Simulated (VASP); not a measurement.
# InAs (Imm2) in VASP: further runs

Runs on InAs. Level: PBE. Tasks: single point, relaxation of the atoms.

All numbers are computed with VASP 6.6.1; they aren't measurements. Logs are shortened: lines on timing, memory, paths and dates and some standing lists are left out, and cuts for length are marked.

## 1. The cell of the first run

Symmetry: Imm2, No. 44, orthorhombic system. Conventional cell: a = 4.331 Å, b = 4.405 Å, c = 6.125 Å, α = 90.00°, β = 90.00°, γ = 90.00°. In (site symmetry mm2) has 4 As at 2.66 to 2.67 Å within 3.5 Å. Within 3.5 Å of As (site symmetry mm2) lie 4 In at 2.66 to 2.67 Å.

## 2. Single point, PBE

Contents of INCAR:

```
SYSTEM = InAs
PREC = Accurate
ENCUT = 500
EDIFF = 1E-6
ISMEAR = 0
SIGMA = 0.01
LREAL = .False.
LASPH = .True.
NELM = 120
ALGO = Normal
ISIF = 2
LWAVE = .False.
LCHARG = .False.
GGA = PE
NBANDS = 16
GGA_COMPAT = .False.
```

Contents of KPOINTS:

```
Automatic mesh
0
Gamma
  10 10 10
  0 0 0
```

Contents of POSCAR:

```
InAs
1.0
    0.0262505277      3.0885779095      3.0623273818
    3.0885779095      0.0262505277      3.0623273818
    3.1148284372      3.1148284372      0.0000000000
In As
1 1
Direct
    0.0014174965      0.0014174965     -0.0014174965
    0.2485825035      0.2485825035      0.2514174965
```

Potentials or basis: VASP PAW PBE potentials, release 64 (In_d, As).

On the command line:

```
$ cat potpaw_PBE.64/In_d/POTCAR potpaw_PBE.64/As/POTCAR > POTCAR
$ mpirun -np 1 vasp_std > vasp.out
```

OUTCAR:

```text
SYSTEM = InAs
   PREC = Accurate
   ENCUT = 500
   EDIFF = 1E-6
   ISMEAR = 0
   LREAL = .False.
   LASPH = .True.
   NELM = 120
   ISIF = 2
   GGA = PE

 ion  position               nearest neighbor table
   1  0.001  0.001  0.999-   2 2.66   2 2.66   2 2.67   2 2.67
   2  0.249  0.249  0.251-   1 2.66   1 2.66   1 2.67   1 2.67

  LATTYP: Found a body centered orthorhombic cell.
 ALAT       =     4.3307849158
 B/A-ratio  =     1.0171441681
 C/A-ratio  =     1.4142135624

  Lattice vectors:

 A1 = (   3.0885779095,   0.0262505277,  -3.0623273818)
 A2 = (  -3.0885779095,  -0.0262505277,  -3.0623273818)
 A3 = (   0.0262505277,   3.0885779095,   3.0623273818)

Analysis of symmetry for initial positions (statically):
=====================================================================
 Subroutine PRICEL returns:
 Original cell was already a primitive cell.

 Routine SETGRP: Setting up the symmetry group for a
 body centered orthorhombic supercell.

 Subroutine GETGRP returns: Found  4 space group operations
 (whereof  4 operations were pure point group operations)
 out of a pool of  8 trial point group operations.

The static configuration has the point symmetry C_2v.

Analysis of symmetry for dynamics (positions and initial velocities):
=====================================================================
 Subroutine PRICEL returns:
 Original cell was already a primitive cell.

 Routine SETGRP: Setting up the symmetry group for a
 body centered orthorhombic supercell.

 Subroutine GETGRP returns: Found  4 space group operations
 (whereof  4 operations were pure point group operations)
 out of a pool of  8 trial point group operations.

The dynamic configuration has the point symmetry C_2v.

 Subroutine INISYM returns: Found  4 space group operations
 (whereof  4 operations are pure point group operations),
 and found     1 'primitive' translations

----------------------------------------------------------------------------------------

                                     Primitive cell

  volume of cell :      58.4208

  direct lattice vectors                    reciprocal lattice vectors
     0.026250528  3.088577910  3.062327382    -0.163274509  0.163274509  0.163274509
     3.088577910  0.026250528  3.062327382     0.163274509 -0.163274509  0.163274509
     3.114828437  3.114828437  0.000000000     0.160522485  0.160522485 -0.163274509

  length of vectors
     4.349465667  4.349465667  4.405032620     0.282799745  0.282799745  0.279631010

  position of ions in fractional coordinates (direct lattice)
     0.001417496  0.001417496  0.998582504
     0.248582504  0.248582504  0.251417496

  ion indices of the primitive-cell ions
   primitive index   ion index
                 1           1
                 2           2

----------------------------------------------------------------------------------------

 KPOINTS: Automatic mesh

Automatic generation of k-mesh.
 Grid dimensions read from file:
 generate k-points for:   10   10   10

 Generating k-lattice:

  Cartesian coordinates                     Fractional coordinates (reciprocal lattice)
    -0.016327451  0.016327451  0.016327451     0.100000000 -0.000000000  0.000000000
     0.016327451 -0.016327451  0.016327451    -0.000000000  0.100000000  0.000000000
     0.016052248  0.016052248 -0.016327451     0.000000000  0.000000000  0.100000000

  Length of vectors
     0.028279975  0.028279975  0.027963101

  Shift w.r.t. Gamma in fractional coordinates (k-lattice)
     0.000000000  0.000000000  0.000000000

 Subroutine IBZKPT returns following result:
 ===========================================

 Found    171 irreducible k-points:

 Following reciprocal coordinates:
            Coordinates               Weight
  0.000000  0.000000  0.000000      1.000000
  0.100000 -0.000000  0.000000      4.000000
  0.200000 -0.000000  0.000000      4.000000
  0.300000  0.000000  0.000000      4.000000
  0.400000 -0.000000  0.000000      4.000000
  0.500000 -0.000000  0.000000      2.000000
[... 16 lines left out ...]
  0.300000  0.300000  0.000000      2.000000
  0.400000  0.300000  0.000000      4.000000
 [... further k-points ...]
   k-points           NKPTS =    171   k-points in BZ     NKDIM =    171   number of bands    NBANDS=     16
   number of dos      NEDOS =    301   number of ions     NIONS =      2
   total plane-waves  NPLWV =  32768
   dimension x,y,z NGX =    32 NGY =   32 NGZ =   32
   dimension x,y,z NGXF=    64 NGYF=   64 NGZF=   64
   ions per type =               1   1
   NGX,Y,Z   is equivalent  to a cutoff of  12.23, 12.23, 12.08 a.u.
   NGXF,Y,Z  is equivalent  to a cutoff of  24.46, 24.46, 24.15 a.u.
 SYSTEM =  InAs
   PREC   = accura    normal or accurate (medium, high low for compatibility)
   ISTART =      0    job   : 0-new  1-cont  2-samecut
   ICHARG =      2    charge: 1-file 2-atom 10-const
   ISPIN  =      1    spin polarized calculation?
   LNONCOLLINEAR =      F non collinear calculations
   LSORBIT =      F    spin-orbit coupling
   LASPH  =      T    aspherical Exc in radial PAW
   ENCUT  =  500.0 eV  36.75 Ry    6.06 a.u.   7.93  7.93  8.03*2*pi/ulx,y,z
   NELM   =    120;   NELMIN=  2; NELMDL= -5     # of ELM steps
   EDIFF  = 0.1E-05   stopping-criterion for ELM
   LREAL  =      F    real-space projection
[... 7 lines left out ...]
   TEBEG  =    0.0;   TEEND  =   0.0 temperature during run
   PSTRESS=    0.0 pullay stress
   NELECT =      18.0000    total number of electrons
   NUPDOWN=      -1.0000    fix difference up-down
   EMIN   =  10.00;   EMAX   =-10.00  energy-range for DOS
   EFERMI =   0.00;   METHOD = LEGACY
   ISMEAR =     0;   SIGMA  =   0.01  broadening in eV -4-tet -1-fermi 0-gaus
   EFERMI_NEDOS =   21; number of points for ismear=-14 and -15
   IALGO  =     38    algorithm
   IMIX   =      4    mixing-type and parameters
     AMIX     =   0.40;   BMIX     =  1.00
     AMIX_MAG =   1.60;   BMIX_MAG =  1.00
  volume/ion in A,a.u.               =      29.21       197.12
  Fermi-wavevector in a.u.,A,eV,Ry     =   1.105715  2.089498 16.634561  1.222606
  Thomas-Fermi vector in A             =   2.242206
   LORBIT       =      0    0 simple, 1 ext, 2 COOP (PROOUT), +10 PAW based schemes
   GGA     = PE    functional components
   LHFCALC =     F    Hartree Fock is set to
   AEXX    =    0.0000 exact exchange contribution
   IVDW    =     0    specifies the selected vdW correction
   LEPSILON=     F    determine dielectric tensor
   LRPA    =     F    only Hartree local field effects (RPA)
 non-spin polarized calculation
 Gauss-broadening in eV      SIGMA  =   0.01
  energy-cutoff  :      500.00
  volume of cell :       58.42
 maximum number of plane-waves:      1497
   NGX = 15   NGY = 15   NGZ = 17

 number of electron      18.0000005 magnetization

 Free energy of the ion-electron system (eV)
  ---------------------------------------------------
  ext. energy  EPLUGINS =         0.00000000
  ---------------------------------------------------
  free energy    TOTEN  =        -7.71507346 eV

  energy without entropy =       -7.71506606  energy(sigma->0) =       -7.71506976

 E-fermi :   3.9975     XC(G=0):  -8.8533

 val. band max:        3.9910440445   @ k =   0.0000   0.0000   0.0000
 cond. band min:       4.0040382167   @ k =   0.0000   0.0000   0.0000
 fundamental gap:      0.0129941722
 Fermi energy:         3.9975411304

 k-point     1 :       0.0000    0.0000    0.0000
  band No.  band energies     occupation
      1     -10.3253      2.00000
      2     -10.3243      2.00000
      3     -10.3219      2.00000
      4     -10.2204      2.00000
      5     -10.2187      2.00000
      6      -7.5534      2.00000
[... 8 lines left out ...]
     15      13.4374      0.00000
     16      13.5694      0.00000

 k-point     2 :       0.1000   -0.0000    0.0000
  band No.  band energies     occupation
      1     -10.3349      2.00000
      2     -10.3210      2.00000
      3     -10.3196      2.00000
      4     -10.2205      2.00000
      5     -10.2188      2.00000
      6      -7.4580      2.00000
[... 8 lines left out ...]
     15      12.7621      0.00000
     16      12.9046      0.00000

 k-point     3 :       0.2000   -0.0000    0.0000
  band No.  band energies     occupation
      1     -10.3614      2.00000
      2     -10.3131      2.00000
      3     -10.3118      2.00000
      4     -10.2200      2.00000
      5     -10.2184      2.00000
      6      -7.1876      2.00000
[... 8 lines left out ...]
     15      12.3870      0.00000
     16      12.4717      0.00000

 k-point     4 :       0.3000    0.0000    0.0000
  band No.  band energies     occupation
      1     -10.3926      2.00000
      2     -10.3047      2.00000
      3     -10.3036      2.00000
      4     -10.2178      2.00000
      5     -10.2165      2.00000
      6      -6.7960      2.00000
[... 8 lines left out ...]
     15      12.5826      0.00000
     16      12.7447      0.00000
[... 324 lines left out ...]
 k-point    22 :      -0.2000    0.2000    0.0000
  band No.  band energies     occupation
      1     -10.4033      2.00000
      2     -10.2998      2.00000
      3     -10.2962      2.00000
      4     -10.2222      2.00000
      5     -10.2155      2.00000
      6      -6.6607      2.00000
[... 8 lines left out ...]
     15      13.6362      0.00000
     16      14.4081      0.00000

 k-point    23 :       0.3000    0.3000    0.0000
  band No.  band energies     occupation
      1     -10.4265      2.00000
      2     -10.2831      2.00000
      3     -10.2799      2.00000
      4     -10.2397      2.00000
      5     -10.2059      2.00000
      6      -6.5472      2.00000
[... 8 lines left out ...]
     15      14.3801      0.00000
     16      15.5335      0.00000

 k-point    24 :       0.4000    0.3000    0.0000
  band No.  band energies     occupation
      1     -10.4439      2.00000
      2     -10.2769      2.00000
      3     -10.2717      2.00000
      4     -10.2419      2.00000
      5     -10.2040      2.00000
      6      -6.2345      2.00000
[... 8 lines left out ...]
     15      14.8366      0.00000
     16      15.7119      0.00000

 [... further k-points ...]

------------------------ aborting loop because EDIFF is reached ----------------------------------------

  FORCE on cell =-STRESS in cart. coord.  units (eV):
  Direction    XX          YY          ZZ          XY          YZ          ZX
  --------------------------------------------------------------------------------------
  -------------------------------------------------------------------------------------
  Total        0.2233334      0.2233334      0.3252425     -0.2050737      0.0000000      0.0000000
  in kB        6.1248707      6.1248707      8.9197060     -5.6241024      0.0000000      0.0000000
  external PRESSURE =       7.0564824 kB  Pullay stress =       0.0000000 kB

 VOLUME and BASIS-vectors are now :
 -----------------------------------------------------------------------------
  energy-cutoff  :      500.00
  volume of cell :       58.42
      direct lattice vectors                 reciprocal lattice vectors
     0.026250528  3.088577910  3.062327382    -0.163274509  0.163274509  0.163274509
     3.088577910  0.026250528  3.062327382     0.163274509 -0.163274509  0.163274509
     3.114828437  3.114828437  0.000000000     0.160522485  0.160522485 -0.163274509

 POSITION                                       TOTAL-FORCE (eV/Angst)
 -----------------------------------------------------------------------------------
      3.11483      3.11483      0.00868         0.000000      0.000000     -0.000318
      1.55741      1.55741      1.52248         0.000000      0.000000      0.000318
 -----------------------------------------------------------------------------------
    total drift:                               -0.000000     -0.000000      0.000042

  FREE ENERGIE OF THE ION-ELECTRON SYSTEM (eV)
  ---------------------------------------------------
  free  energy   TOTEN  =        -7.7150734607 eV

  energy  without entropy=       -7.7150660624  energy(sigma->0) =       -7.71506976
```

It took 2.6 min on 1 thread of Intel Xeon 8259CL, shared host; peak memory 0.29 GiB.

Results:

| Property | Result |
| --- | --- |
| Free energy | -7.7151 eV |
| Pressure | 0.7 GPa |
| Band gap on the k mesh | 0.01 eV |

Levels at points of the mesh, in eV from the valence-band top:
| k point | band 7 | band 8 | band 9 | band 10 | band 11 | band 12 |
| --- | --- | --- | --- | --- | --- | --- |
| (0.00, 0.00, 0.00) | -0.51 | -0.09 | 0.00 | 0.01 | 3.79 | 3.85 |
| (0.50, 0.00, 0.00) | -5.50 | -1.02 | -0.92 | 0.74 | 4.55 | 4.62 |
| (0.50, 0.50, 0.00) | -5.60 | -2.28 | -2.12 | 1.55 | 2.01 | 8.84 |
| (0.00, 0.00, 0.50) | -5.54 | -0.90 | -0.90 | 0.88 | 4.64 | 4.67 |
| (0.50, 0.00, 0.50) | -5.65 | -2.15 | -2.15 | 1.62 | 2.04 | 8.65 |

Caveat: semilocal functionals underestimate gaps, and a narrow one can read as zero; spin-orbit coupling is left out, which moves the levels of the heavy elements.

## 3. Relaxation of the atoms, PBE (strained cell)

Contents of INCAR:

```
PREC     = Accurate       # precision mode
ENCUT    = 450            # plane-wave cutoff, eV
EDIFF    = 1E-7           # SCF threshold, eV
ISMEAR   = 0              # smearing method
SIGMA    = 0.1            # smearing width, eV
LREAL    = False          # projectors in reciprocal space
LASPH    = True           # aspherical terms in the spheres
NELM     = 120            # most SCF steps
ALGO     = Normal         # electronic algorithm
ISIF     = 2              # what is computed and relaxed
LWAVE    = False          # write WAVECAR
LCHARG   = False          # write CHGCAR
GGA      = PE             # functional
IBRION   = 2              # ionic algorithm
NSW      = 60             # ionic steps
EDIFFG   = -0.002         # ionic threshold
GGA_COMPAT= False        
NELMIN   = 4
```

Contents of KPOINTS:

```
regular mesh
0
Gamma
  10 10 10
```

Contents of POSCAR:

```
InAs
1.0
    0.0262505277      3.0885779095      3.0623273818
    3.0885779095      0.0262505277      3.0623273818
    3.1148284372      3.1148284372      0.0000000000
In As
1 1
Direct
    0.0013659404      0.0013659404     -0.0013659404
    0.2486340596      0.2486340596      0.2513659404
```

Potentials or basis: VASP PAW PBE potentials, release 64 (In_d, As).

On the command line:

```
$ cat potpaw_PBE.64/In_d/POTCAR potpaw_PBE.64/As/POTCAR > POTCAR
$ mpirun -np 1 vasp_std > vasp.out
```

OUTCAR:

```text
PREC = Accurate
   ENCUT = 450
   EDIFF = 1E-7
   ISMEAR = 0
   LREAL = False
   LASPH = True
   NELM = 120
   ISIF = 2
   GGA = PE
   IBRION = 2
   NSW = 60
   EDIFFG = -0.002
   NELMIN = 4

 ion  position               nearest neighbor table
   1  0.001  0.001  0.999-   2 2.66   2 2.66   2 2.67   2 2.67
   2  0.249  0.249  0.251-   1 2.66   1 2.66   1 2.67   1 2.67

  LATTYP: Found a body centered orthorhombic cell.
[... 625 lines left out ...]

  FORCE on cell =-STRESS in cart. coord.  units (eV):
  Direction    XX          YY          ZZ          XY          YZ          ZX
  --------------------------------------------------------------------------------------
  -------------------------------------------------------------------------------------
  Total        0.2327988      0.2327988      0.3317073     -0.2087509      0.0000000      0.0000000
  in kB        6.3844570      6.3844570      9.0970023     -5.7249487      0.0000000      0.0000000
  external PRESSURE =       7.2886387 kB  Pullay stress =       0.0000000 kB

 VOLUME and BASIS-vectors are now :
 -----------------------------------------------------------------------------
  energy-cutoff  :      450.00
  volume of cell :       58.42
      direct lattice vectors                 reciprocal lattice vectors
     0.026250528  3.088577910  3.062327382    -0.163274509  0.163274509  0.163274509
     3.088577910  0.026250528  3.062327382     0.163274509 -0.163274509  0.163274509
     3.114828437  3.114828437  0.000000000     0.160522485  0.160522485 -0.163274509

 POSITION                                       TOTAL-FORCE (eV/Angst)
 -----------------------------------------------------------------------------------
      3.11483      3.11483      0.00850         0.000000      0.000000      0.000796
      1.55741      1.55741      1.52267        -0.000000     -0.000000     -0.000796
 -----------------------------------------------------------------------------------
    total drift:                                0.000000      0.000000     -0.000203

  FREE ENERGIE OF THE ION-ELECTRON SYSTEM (eV)
  ---------------------------------------------------
  free  energy   TOTEN  =        -7.7154762734 eV

  energy  without entropy=       -7.7152688872  energy(sigma->0) =       -7.71537258

 reached required accuracy - stopping structural energy minimisation
```

CONTCAR:

```text
InAs
   1.00000000000000
     0.0262505277000000    3.0885779095000001    3.0623273817999999
     3.0885779095000001    0.0262505277000000    3.0623273817999999
     3.1148284371999999    3.1148284371999999    0.0000000000000000
  In              As
     1     1
Direct
     0.0013874855083071    0.0013874855083071    0.9986125144916930
     0.2486125144916929    0.2486125144916929    0.2513874855083071

  0.00000000E+00  0.00000000E+00  0.00000000E+00
  0.00000000E+00  0.00000000E+00  0.00000000E+00
```

Wall time 3.8 min (1 thread of Intel Xeon 8259CL, shared host); peak memory 0.26 GiB.

Results:

- Free energy: -7.7155 eV
- Energy gained by relaxing: 0.0 meV/atom
- Ionic steps: 2
- Pressure after relaxing: 0.7 GPa
- Band gap on the k mesh: 0.01 eV

Stress tensor (GPa, compression positive):
```
 0.64 -0.57  0.00
-0.57  0.64  0.00
 0.00  0.00  0.91
```

Final structure:
```
In As
1.0
     0.02625    3.08858    3.06233
     3.08858    0.02625    3.06233
     3.11483    3.11483    0.00000
In As
1 1
Cartesian
  3.1148 3.1148 0.0085
  1.5574 1.5574 1.5227
```

Levels at points of the mesh, in eV from the valence-band top:
```
           k point  band 6  band 7  band 8  band 9  band 10  band 11  band 12  band 13
(0.00, 0.00, 0.00)  -11.54   -0.51   -0.09    0.00     0.01     3.78     3.85     3.94
(0.50, 0.00, 0.00)  -10.22   -5.50   -1.02   -0.92     0.74     4.54     4.62     6.74
(0.50, 0.50, 0.00)   -9.74   -5.60   -2.28   -2.12     1.55     2.01     8.85     8.86
(0.00, 0.00, 0.50)  -10.26   -5.54   -0.90   -0.90     0.88     4.64     4.66     6.76
(0.50, 0.00, 0.50)   -9.76   -5.65   -2.16   -2.15     1.62     2.04     8.65     8.89
```

Caveat: the cell differs from its parent crystal (strained cell); the smearing spreads over this small gap; semilocal functionals underestimate gaps, and a narrow one can read as zero; spin-orbit coupling is left out, which moves the levels of the heavy elements.

The gap in the log of VASP goes by the Fermi energy; the results here count the filled bands.